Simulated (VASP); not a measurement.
# SnO2 (P2_1/c) in VASP: single point with PBE

Aim: the single point of SnO2 with PBE.

Everything below comes from runs of VASP 6.6.1. Logs are shortened: lines on timing, memory, paths and dates and some standing lists are left out, and cuts for length are marked.

## (1) The cell of the first run

The typed cell holds 24 atoms: a = 6.827 Å, b = 6.827 Å, c = 6.476 Å, α = 90.00°, β = 90.00°, γ = 90.00°.

## (2) Single point, PBE

Contents of INCAR:

```
SYSTEM = SnO2
PREC = Accurate ; ENCUT = 600
EDIFF = 1E-6 ; ISMEAR = -1
SIGMA = 0.01 ; LREAL = .FALSE.
LASPH = .TRUE. ; NELM = 120
ALGO = Normal ; ISIF = 2
LWAVE = .FALSE. ; LCHARG = .TRUE.
GGA = PE ; LELF = .TRUE.
LVHAR = .TRUE. ; NBANDS = 122
GGA_COMPAT = .FALSE.
```

Contents of KPOINTS:

```
Automatic mesh
0
Gamma
  1 1 1
  0.25 0.25 0.25
```

Contents of POSCAR:

```
SnO2
1.0
    4.8271707464      4.8271707464      0.0000000000
   -4.8271707464      4.8271707464      0.0000000000
    0.0000000000      0.0000000000      6.4764427897
Sn O
8 16
Direct
    0.0000000000      0.5000000000      0.2500000000
    0.5000000000      0.0000000000      0.2500000000
    0.0000000000      0.0000000000      0.0000000000
    0.5000000000      0.5000000000      0.0000000000
    0.0000000000      0.5000000000      0.7500000000
    0.5000000000      0.0000000000      0.7500000000
    0.0000000000      0.0000000000      0.5000000000
    0.5000000000      0.5000000000      0.5000000000
    0.0032199159      0.8066251186      0.2501219601
    0.5032199159      0.3066251186      0.2501219601
   -0.0032199159      0.1933748814      0.2498780399
    0.4967800841      0.6933748814      0.2498780399
    0.3066251186      0.0032199159      0.0001219601
    0.8066251186      0.5032199159      0.0001219601
    0.1933748814      0.4967800841     -0.0001219601
    0.6933748814     -0.0032199159     -0.0001219601
    0.0032199159      0.8066251186      0.7501219601
    0.5032199159      0.3066251186      0.7501219601
   -0.0032199159      0.1933748814      0.7498780399
    0.4967800841      0.6933748814      0.7498780399
    0.3066251186      0.0032199159      0.5001219601
    0.8066251186      0.5032199159      0.5001219601
    0.1933748814      0.4967800841      0.4998780399
    0.6933748814     -0.0032199159      0.4998780399
```

Potentials or basis: VASP PAW PBE potentials, release 64 (Sn_d, O).

Started as:

```
cat potpaw_PBE.64/Sn_d/POTCAR potpaw_PBE.64/O/POTCAR > POTCAR
mpirun -np 1 vasp_std > vasp.out
```

OUTCAR:

```text
SYSTEM = SnO2
   PREC = Accurate
   ENCUT = 600
   EDIFF = 1E-6
   ISMEAR = -1
   LREAL = .FALSE.
   LASPH = .TRUE.
   NELM = 120
   ISIF = 2
   GGA = PE

 ion  position               nearest neighbor table
   1  0.000  0.500  0.250-  14 2.09  23 2.09  22 2.09  15 2.09   9 2.09  11 2.09   5 3.24   5 3.24

   2  0.500  0.000  0.250-  13 2.09  24 2.09  21 2.09  16 2.09  10 2.09  12 2.09   6 3.24   6 3.24

   3  0.000  0.000  0.000-  11 2.09  17 2.09   9 2.09  19 2.09  13 2.09  16 2.09   7 3.24   7 3.24
[... 34 lines left out ...]
 A1 = (   4.8271707464,   4.8271707464,   0.0000000000)
 A2 = (  -4.8271707464,   4.8271707464,   0.0000000000)
 A3 = (   0.0000000000,   0.0000000000,   6.4764427897)

Analysis of symmetry for initial positions (statically):
=====================================================================
 Subroutine PRICEL returns following result:

  LATTYP: Found a simple tetragonal cell.
 ALAT       =     4.8271707464
 C/A-ratio  =     0.6708321634

  Lattice vectors:

 A1 = (   4.8271707464,   0.0000000000,   0.0000000000)
 A2 = (   0.0000000000,   4.8271707464,   0.0000000000)
 A3 = (   0.0000000000,   0.0000000000,   3.2382213949)

   4 primitive cells build up your supercell.

 Routine SETGRP: Setting up the symmetry group for a
 simple tetragonal supercell.

 Subroutine GETGRP returns: Found  4 space group operations
 (whereof  2 operations were pure point group operations)
 out of a pool of 16 trial point group operations.

The static configuration has the point symmetry S_2 .
 The point group associated with its full space group is C_2h.

Analysis of symmetry for dynamics (positions and initial velocities):
=====================================================================
 Subroutine PRICEL returns following result:

  LATTYP: Found a simple tetragonal cell.
 ALAT       =     4.8271707464
 C/A-ratio  =     0.6708321634

  Lattice vectors:

 A1 = (   4.8271707464,   0.0000000000,   0.0000000000)
 A2 = (   0.0000000000,   4.8271707464,   0.0000000000)
 A3 = (   0.0000000000,   0.0000000000,   3.2382213949)

   4 primitive cells build up your supercell.

 Routine SETGRP: Setting up the symmetry group for a
 simple tetragonal supercell.

 Subroutine GETGRP returns: Found  4 space group operations
[... 90 lines left out ...]
   EDIFF  = 0.1E-05   stopping-criterion for ELM
   LREAL  =      F    real-space projection
   EDIFFG = 0.1E-04   stopping-criterion for IOM
   NSW    =      0    number of steps for IOM
   IBRION =     -1    ionic relax: 0-MD 1-quasi-New 2-CG
   NFREE  =      0    steps in history (QN), initial steepest desc. (CG)
   ISIF   =      2    stress and relaxation
   ISYM   =      2    0-nonsym 1-usesym 2-fastsym
   POTIM  = 0.5000    time-step for ionic-motion
   TEBEG  =    0.0;   TEEND  =   0.0 temperature during run
   PSTRESS=    0.0 pullay stress
   NELECT =     208.0000    total number of electrons
   NUPDOWN=      -1.0000    fix difference up-down
   EMIN   =  10.00;   EMAX   =-10.00  energy-range for DOS
   EFERMI =   0.00;   METHOD = LEGACY
   ISMEAR =    -1;   SIGMA  =   0.01  broadening in eV -4-tet -1-fermi 0-gaus
   EFERMI_NEDOS =   21; number of points for ismear=-14 and -15
   IALGO  =     38    algorithm
   IMIX   =      4    mixing-type and parameters
     AMIX     =   0.40;   BMIX     =  1.00
     AMIX_MAG =   1.60;   BMIX_MAG =  1.00
  volume/ion in A,a.u.               =      12.58        84.87
  Fermi-wavevector in a.u.,A,eV,Ry     =   1.446035  2.732609 28.449997  2.091016
  Thomas-Fermi vector in A             =   2.564149
   LORBIT       =      0    0 simple, 1 ext, 2 COOP (PROOUT), +10 PAW based schemes
   GGA     = PE    functional components
   LHFCALC =     F    Hartree Fock is set to
   AEXX    =    0.0000 exact exchange contribution
   IVDW    =     0    specifies the selected vdW correction
   LEPSILON=     F    determine dielectric tensor
   LRPA    =     F    only Hartree local field effects (RPA)
 non-spin polarized calculation
  energy-cutoff  :      600.00
  volume of cell :      301.82
 maximum number of plane-waves:     10089
 NGX is ok and might be reduce to    54

 number of electron     208.0000050 magnetization

 Free energy of the ion-electron system (eV)
  ---------------------------------------------------
  ext. energy  EPLUGINS =         0.00000000
  ---------------------------------------------------
  free energy    TOTEN  =      -149.31746451 eV

  energy without entropy =     -149.31746451  energy(sigma->0) =     -149.31746451

 E-fermi :   5.5499     XC(G=0): -10.9772

 val. band max:        5.2426419667   @ k =  -0.2500   0.2500   0.2500
 cond. band min:       8.0935924633   @ k =  -0.2500   0.2500   0.2500
 fundamental gap:      2.8509504966
 Fermi energy:         5.5499480450

 k-point     1 :       0.2500    0.2500    0.2500
  band No.  band energies     occupation
      1     -15.3650      2.00000
      2     -15.3278      2.00000
      3     -15.3141      2.00000
      4     -15.3141      2.00000
      5     -15.2952      2.00000
      6     -15.1828      2.00000
[... 346 lines left out ...]
    115      12.9782      0.00000
    116      12.9782      0.00000
 [bands above 116 left out]

------------------------ aborting loop because EDIFF is reached ----------------------------------------

  FORCE on cell =-STRESS in cart. coord.  units (eV):
  Direction    XX          YY          ZZ          XY          YZ          ZX
  --------------------------------------------------------------------------------------
  -------------------------------------------------------------------------------------
  Total        0.5142037      0.9810951      0.9211937      0.0000000      0.0533863      0.0000000
  in kB        2.7295680      5.2079862      4.8900094      0.0000000      0.2833924      0.0000000
  external PRESSURE =       4.2758545 kB  Pullay stress =       0.0000000 kB

 VOLUME and BASIS-vectors are now :
 -----------------------------------------------------------------------------
  energy-cutoff  :      600.00
  volume of cell :      301.82
      direct lattice vectors                 reciprocal lattice vectors
     4.827170746  4.827170746  0.000000000     0.103580343  0.103580343  0.000000000
    -4.827170746  4.827170746  0.000000000    -0.103580343  0.103580343  0.000000000
     0.000000000  0.000000000  6.476442790     0.000000000  0.000000000  0.154405749

 POSITION                                       TOTAL-FORCE (eV/Angst)
 -----------------------------------------------------------------------------------
     -2.41359      2.41359      1.61911        -0.000000      0.000000     -0.000000
      2.41359      2.41359      1.61911        -0.000000      0.000000     -0.000000
      0.00000      0.00000      0.00000        -0.000000      0.000000     -0.000000
      0.00000      4.82717      0.00000        -0.000000      0.000000     -0.000000
     -2.41359      2.41359      4.85733        -0.000000      0.000000     -0.000000
      2.41359      2.41359      4.85733        -0.000000      0.000000     -0.000000
[... 16 lines left out ...]
     -1.46459      3.33150      3.23743        -0.001718      0.019802      0.008988
     -1.46459      8.15867      3.23743        -0.001718      0.019802      0.008988
 -----------------------------------------------------------------------------------
    total drift:                               -0.000000      0.000000      0.000000

  FREE ENERGIE OF THE ION-ELECTRON SYSTEM (eV)
  ---------------------------------------------------
  free  energy   TOTEN  =      -149.3174645068 eV

  energy  without entropy=     -149.3174645068  energy(sigma->0) =     -149.31746451
```

OSZICAR:

```text
N       E                     dE             d eps       ncg     rms          rms(c)
DAV:   1     0.419450658674E+04    0.41945E+04   -0.95433E+04   828   0.292E+03
DAV:   2     0.977157907020E+03   -0.32173E+04   -0.30507E+04   732   0.952E+02
DAV:   3    -0.470417449867E+02   -0.10242E+04   -0.97694E+03   810   0.350E+02
DAV:   4    -0.167964517282E+03   -0.12092E+03   -0.11848E+03   854   0.132E+02
DAV:   5    -0.173544139064E+03   -0.55796E+01   -0.55234E+01   864   0.282E+01    0.306E+01
DAV:   6    -0.148732097641E+03    0.24812E+02   -0.94049E+01  1152   0.728E+01    0.109E+01
DAV:   7    -0.149429276049E+03   -0.69718E+00   -0.10779E+01   816   0.988E+00    0.663E+00
DAV:   8    -0.149411071144E+03    0.18205E-01   -0.17348E+00   984   0.668E+00    0.195E+00
DAV:   9    -0.149315337547E+03    0.95734E-01   -0.66646E-01  1032   0.545E+00    0.454E-01
DAV:  10    -0.149316782841E+03   -0.14453E-02   -0.48108E-02  1048   0.125E+00    0.108E-01
DAV:  11    -0.149317428130E+03   -0.64529E-03   -0.41404E-03  1024   0.362E-01    0.369E-02
DAV:  12    -0.149317487310E+03   -0.59180E-04   -0.34318E-04   896   0.826E-02    0.396E-02
DAV:  13    -0.149317462452E+03    0.24857E-04   -0.19974E-04  1032   0.952E-02    0.114E-02
DAV:  14    -0.149317463256E+03   -0.80363E-06   -0.22956E-05   960   0.229E-02    0.507E-03
DAV:  15    -0.149317464379E+03   -0.11232E-05   -0.98251E-07   480   0.433E-03    0.146E-03
DAV:  16    -0.149317464507E+03   -0.12772E-06   -0.41703E-07   440   0.269E-03
   1 F= -.14931746E+03 E0= -.14931746E+03  d E =-.147722E-13
```

stdout:

```text
POSCAR found type information on POSCAR SnO
 POSCAR found :  2 types and      24 ions
 scaLAPACK will be used
 -----------------------------------------------------------------------------
|                                                                             |
|                                                                             |
|     You have a (more or less) 'large supercell' and for larger cells it     |
|     might be more efficient to use real-space projection operators.         |
|     Therefore, try LREAL= Auto in the INCAR file.                           |
|     Mind: For very accurate calculation, you might also keep the            |
|     reciprocal projection scheme (i.e. LREAL=.FALSE.).                      |
|                                                                             |
 -----------------------------------------------------------------------------

 LDA part: xc-table for (Slater+PW92), standard interpolation
 POSCAR, INCAR and KPOINTS ok, starting setup
 FFT: planning ... GRIDC
 FFT: planning ... GRID_SOFT
 FFT: planning ... GRID
 WAVECAR not read
 entering main loop
```

Run time: 5.2 min. Hardware: 1 thread of Intel Xeon 8481C, shared host; peak memory 0.47 GiB.

Results:

```yaml
Free_energy: -149.3175 eV
Pressure: 0.4 GPa
Largest_force: 0.022 eV/Å
Band_gap_on_the_k_mesh: 2.85 eV
```

Forces on the atoms (eV/Å):
```
Sn   0.000  0.000  0.000
Sn   0.000  0.000  0.000
Sn   0.000  0.000  0.000
Sn   0.000  0.000  0.000
Sn   0.000  0.000  0.000
Sn   0.000  0.000  0.000
Sn   0.000  0.000  0.000
Sn   0.000  0.000  0.000
O   -0.002 -0.020 -0.009
O   -0.002 -0.020 -0.009
O    0.002  0.020  0.009
O    0.002  0.020  0.009
O    0.002 -0.020 -0.009
O    0.002 -0.020 -0.009
O   -0.002  0.020  0.009
O   -0.002  0.020  0.009
O   -0.002 -0.020 -0.009
O   -0.002 -0.020 -0.009
O    0.002  0.020  0.009
O    0.002  0.020  0.009
O    0.002 -0.020 -0.009
O    0.002 -0.020 -0.009
O   -0.002  0.020  0.009
O   -0.002  0.020  0.009
```

Caveat: spin-orbit coupling is left out, which moves the levels of the heavy elements; a shifted mesh leaves out Γ, where band edges can lie. A k mesh can miss the band edges.
